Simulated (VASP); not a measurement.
Set up this calculation in VASP 6.6.1, as the native input.

```
Task                   : single point
Functional             : LDA
Potentials or basis    : VASP PAW LDA potentials, release 64 (Te, Pt, Sb)
Cutoff                 : 400 eV
k mesh                 : 12 × 12 × 1
Occupations            : gaussian, width 0.04 eV
Spin                   : no spin polarisation
Dipole correction      : yes
Further INCAR settings : ALGO = Normal; EDIFF = 1e-06; NBANDS = 24; NELMDL = -8
```

The structure of Sb2Te2Pt (an interface model) lies in POSCAR:

```
Sb2Te2Pt
1.0
    3.9715880541      0.0000000000      0.0000000000
   -1.9857940271      3.4394961482      0.0000000000
    0.0000000000      0.0000000000     22.4300000000
Te Pt Sb
2 1 2
Direct
    0.3333333333      0.6666666667      0.3362750217
    0.6666666667      0.3333333333      0.4576746321
    0.0000000000      0.0000000000      0.3969565281
    0.0000000000      0.0000000000      0.5911317365
    0.6666666667      0.3333333333      0.6646852202
```

One way to write it, as run:

INCAR

```
SYSTEM = Sb2Te2Pt
PREC = Accurate
ENCUT = 400
EDIFF = 1E-6
ISMEAR = 0
SIGMA = 0.04
LREAL = .FALSE.
LASPH = .TRUE.
NELM = 120
ALGO = Normal
ISIF = 2
LWAVE = .FALSE.
LCHARG = .FALSE.
LDIPOL = .TRUE.
IDIPOL = 3
DIPOL = 0.5 0.5 0.489
NBANDS = 24
GGA_COMPAT = .FALSE.
NELMDL = -8
```

KPOINTS

```
regular mesh
0
G
  12 12 1
  0 0 0
```

Potentials or basis: VASP PAW LDA potentials, release 64 (Te, Pt, Sb).

Command:

```sh
$ cat potpaw_LDA.64/Te/POTCAR potpaw_LDA.64/Pt/POTCAR potpaw_LDA.64/Sb/POTCAR > POTCAR
$ mpirun -np 1 vasp_std > vasp.out
```

Results of the run:

```json
{
 "Largest force": "0.161 eV/Å",
 "Band gap on the k mesh": "zero (bands 16 and 17 overlap by 0.03 eV)"
}
```

Caveat: spin-orbit coupling is left out, which moves the levels of the heavy elements.

Run time: 3 min on 1 thread of Intel Xeon 8481C, on a shared host, peak memory 0.33 GiB.
